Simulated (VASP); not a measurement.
# Dy (Pm-3m) in VASP: single point with PBE

Aim: the single point of Dy with PBE.

Everything below comes from runs of VASP 6.6.1. Logs are shortened: lines on timing, memory, paths and dates and some standing lists are left out, and cuts for length are marked.

## Step 1: The cell of the first run

The structure is cubic, space group Pm-3m (No. 221). The conventional cell has a = 3.261 Å, b = 3.261 Å, c = 3.261 Å, α = 90.00°, β = 90.00°, γ = 90.00°. Within 4.3 Å of Dy (site symmetry m-3m) lie 6 Dy at 3.26 Å.

This isn't the form of Dy at room conditions, which is hcp.

## Step 2: Single point, PBE, collinear spin, ferromagnetic start (34.68 Å³/atom)

The input, INCAR:

```
SYSTEM = Dy
PREC = Accurate
ENCUT = 520
EDIFF = 1E-7
ISMEAR = -1
SIGMA = 0.03
LREAL = .False.
LASPH = .True.
NELM = 150
ALGO = Normal
ISIF = 2
LWAVE = .False.
LCHARG = .False.
ISPIN = 2
MAGMOM = 5
LORBIT = 11
LMAXMIX = 6
GGA = PE
NBANDS = 20
```

The input, KPOINTS:

```
regular mesh
0
Gamma
  11 11 11
  0 0 0
```

The input, POSCAR:

```
Dy
1.0
    3.2610766510      0.0000000000      0.0000000000
    0.0000000000      3.2610766510      0.0000000000
    0.0000000000      0.0000000000      3.2610766510
Dy
1
Direct
    0.0000000000      0.0000000000      0.0000000000
```

Potentials or basis: VASP PAW PBE potentials, release 64 (Dy).

On the command line:

```
$ cat potpaw_PBE.64/Dy/POTCAR > POTCAR
$ mpirun -np 1 vasp_std > vasp.out
```

OUTCAR:

```text
SYSTEM = Dy
   PREC = Accurate
   ENCUT = 520
   EDIFF = 1E-7
   ISMEAR = -1
   LREAL = .False.
   LASPH = .True.
   NELM = 150
   ISIF = 2
   ISPIN = 2
   LORBIT = 11
   GGA = PE

 ion  position               nearest neighbor table
   1  0.000  0.000  0.000-

  LATTYP: Found a simple cubic cell.
 ALAT       =     3.2610766510

  Lattice vectors:

 A1 = (   3.2610766510,   0.0000000000,   0.0000000000)
 A2 = (   0.0000000000,   3.2610766510,   0.0000000000)
 A3 = (   0.0000000000,   0.0000000000,   3.2610766510)

Analysis of symmetry for initial positions (statically):
=====================================================================
 Subroutine PRICEL returns:
 Original cell was already a primitive cell.

 Routine SETGRP: Setting up the symmetry group for a
 simple cubic supercell.

 Subroutine GETGRP returns: Found 48 space group operations
 (whereof 48 operations were pure point group operations)
 out of a pool of 48 trial point group operations.

The static configuration has the point symmetry O_h .

Analysis of symmetry for dynamics (positions and initial velocities):
=====================================================================
 Subroutine PRICEL returns:
 Original cell was already a primitive cell.

 Routine SETGRP: Setting up the symmetry group for a
 simple cubic supercell.

 Subroutine GETGRP returns: Found 48 space group operations
 (whereof 48 operations were pure point group operations)
 out of a pool of 48 trial point group operations.

The dynamic configuration has the point symmetry O_h .

Analysis of structural, dynamic, and magnetic symmetry:
=====================================================================
 Subroutine PRICEL returns:
 Original cell was already a primitive cell.

 Routine SETGRP: Setting up the symmetry group for a
 simple cubic supercell.

 Subroutine GETGRP returns: Found 48 space group operations
 (whereof 48 operations were pure point group operations)
 out of a pool of 48 trial point group operations.

The overall configuration has the point symmetry O_h .

 Subroutine INISYM returns: Found 48 space group operations
 (whereof 48 operations are pure point group operations),
 and found     1 'primitive' translations

----------------------------------------------------------------------------------------

                                     Primitive cell

  volume of cell :      34.6803

  direct lattice vectors                    reciprocal lattice vectors
     3.261076651  0.000000000  0.000000000     0.306647193  0.000000000  0.000000000
     0.000000000  3.261076651  0.000000000     0.000000000  0.306647193  0.000000000
     0.000000000  0.000000000  3.261076651     0.000000000  0.000000000  0.306647193

[... 93 lines left out ...]
   NUPDOWN=      -1.0000    fix difference up-down
   EMIN   =  10.00;   EMAX   =-10.00  energy-range for DOS
   EFERMI =   0.00;   METHOD = LEGACY
   ISMEAR =    -1;   SIGMA  =   0.03  broadening in eV -4-tet -1-fermi 0-gaus
   EFERMI_NEDOS =   21; number of points for ismear=-14 and -15
   IALGO  =     38    algorithm
   IMIX   =      4    mixing-type and parameters
     AMIX     =   0.40;   BMIX     =  1.00
     AMIX_MAG =   1.60;   BMIX_MAG =  1.00
  volume/ion in A,a.u.               =      34.68       234.03
  Fermi-wavevector in a.u.,A,eV,Ry     =   1.362669  2.575072 25.264220  1.856868
  Thomas-Fermi vector in A             =   2.489139
   LORBIT       =     11    0 simple, 1 ext, 2 COOP (PROOUT), +10 PAW based schemes
   GGA     = PE    functional components
   LHFCALC =     F    Hartree Fock is set to
   AEXX    =    0.0000 exact exchange contribution
   IVDW    =     0    specifies the selected vdW correction
   LEPSILON=     F    determine dielectric tensor
   LRPA    =     F    only Hartree local field effects (RPA)
 spin polarized calculation
  energy-cutoff  :      520.00
  volume of cell :       34.68
 maximum number of plane-waves:       947
   NGX = 13   NGY = 13   NGZ = 13

 number of electron      20.0000000 magnetization       4.6345916

 Free energy of the ion-electron system (eV)
  ---------------------------------------------------
  ext. energy  EPLUGINS =         0.00000000
  ---------------------------------------------------
  free energy    TOTEN  =        -7.33382736 eV

  energy without entropy =       -7.31305382  energy(sigma->0) =       -7.32344059

 E-fermi :   2.3145     XC(G=0):  -9.6584

 val. band max:        2.3085159146   @ k =   0.2727   0.0909   0.0000
 cond. band min:       2.3148318824   @ k =   0.3636   0.3636   0.0909
 fundamental gap:      0.0063159678
 Fermi energy:         2.3145396438

 spin component 1

 k-point     1 :       0.0000    0.0000    0.0000
  band No.  band energies     occupation
      1     -44.8352      1.00000
      2     -20.3720      1.00000
      3     -20.3720      1.00000
      4     -20.3720      1.00000
      5      -2.4127      1.00000
      6      -0.9728      1.00000
[... 541 lines left out ...]
     19      14.4868      0.00000
     20      14.8356      0.00000

 [... further k-points ...]

 spin component 2

 k-point     1 :       0.0000    0.0000    0.0000
  band No.  band energies     occupation
      1     -42.8003      1.00000
      2     -18.8702      1.00000
      3     -18.8702      1.00000
      4     -18.8702      1.00000
      5      -2.1375      1.00000
      6       2.1813      0.98836
[... 541 lines left out ...]
     19      14.9364      0.00000
     20      15.1261      0.00000

 [... further k-points ...]
[... 5 lines left out ...]
  --------------------------------------------------------------------------------------
  -------------------------------------------------------------------------------------
  Total        0.0852008      0.0852008      0.0852008     -0.0000000      0.0000000     -0.0000000
  in kB        3.9361449      3.9361449      3.9361449     -0.0000000      0.0000000     -0.0000000
  external PRESSURE =       3.9361449 kB  Pullay stress =       0.0000000 kB

 VOLUME and BASIS-vectors are now :
 -----------------------------------------------------------------------------
  energy-cutoff  :      520.00
  volume of cell :       34.68
      direct lattice vectors                 reciprocal lattice vectors
     3.261076651  0.000000000  0.000000000     0.306647193  0.000000000  0.000000000
     0.000000000  3.261076651  0.000000000     0.000000000  0.306647193  0.000000000
     0.000000000  0.000000000  3.261076651     0.000000000  0.000000000  0.306647193

 POSITION                                       TOTAL-FORCE (eV/Angst)
 -----------------------------------------------------------------------------------
      0.00000      0.00000      0.00000         0.000000      0.000000      0.000000
 -----------------------------------------------------------------------------------
    total drift:                                0.000000     -0.000000      0.000000

  FREE ENERGIE OF THE ION-ELECTRON SYSTEM (eV)
  ---------------------------------------------------
  free  energy   TOTEN  =        -7.3338273610 eV

  energy  without entropy=       -7.3130538239  energy(sigma->0) =       -7.32344059

 total charge

# of ion       s       p       d       f       tot
--------------------------------------------------
    1        2.154   5.805   0.500   9.382  17.840

 magnetization (x)

# of ion       s       p       d       f       tot
--------------------------------------------------
    1        0.022  -0.059   0.089   4.439   4.492
```

OSZICAR:

```text
N       E                     dE             d eps       ncg     rms          rms(c)
DAV:   1     0.104040212022E+03    0.10404E+03   -0.69764E+03  5900   0.533E+03
DAV:   2     0.809044077815E+01   -0.95950E+02   -0.88229E+02  5744   0.379E+02
[... 20 lines left out ...]
DAV:  23    -0.733382464842E+01    0.11767E-06   -0.18996E-06  6084   0.366E-02    0.319E-01
DAV:  24    -0.733382556156E+01   -0.91315E-06   -0.23204E-07  5964   0.769E-03    0.274E-01
DAV:  25    -0.733382648267E+01   -0.92111E-06   -0.70466E-07  6148   0.132E-02    0.119E-01
DAV:  26    -0.733382720886E+01   -0.72619E-06   -0.77236E-07  6148   0.112E-02    0.397E-02
DAV:  27    -0.733382734247E+01   -0.13361E-06   -0.12916E-07  4524   0.740E-03    0.158E-02
DAV:  28    -0.733382736105E+01   -0.18576E-07   -0.77079E-08  3444   0.350E-03
   1 F= -.73338274E+01 E0= -.73234406E+01  d E =-.207735E-01  mag=     4.6348
```

Wall time 1.7 min (1 thread of Intel Xeon Platinum 8124M at 3.00GHz (Skylake/Cascade Lake), shared host); peak memory 0.2 GiB.

Results:

* Free energy: -7.3338 eV
* Pressure: 0.4 GPa
* Net moment: 4.63 μB per cell
* Site moments: Dy +4.49 μB
* Valence electrons inside the program's atomic spheres: Dy 17.84

Levels at points of the mesh, in eV from the Fermi level:
Spin up:
```
           k point  band 9  band 10  band 11  band 12  band 13  band 14  band 15  band 16
(0.00, 0.00, 0.00)   -3.11    -2.53    -2.53    -2.53    -0.55    -0.55     6.20     6.20
```
Spin down:
```
           k point  band 4  band 5  band 6  band 7  band 8  band 9  band 10  band 11  band 12  band 13
(0.00, 0.00, 0.00)  -21.18   -4.45   -0.13   -0.13   -0.13    0.16     0.16     0.87     0.87     0.87
```

Caveat: the magnetic or orbital state may not be the lowest; spin-orbit coupling is left out, which moves the levels of the heavy elements; semilocal functionals describe open f shells poorly, which spoils levels, moments and volumes. The state reached can hang on the start; a lower one may exist.
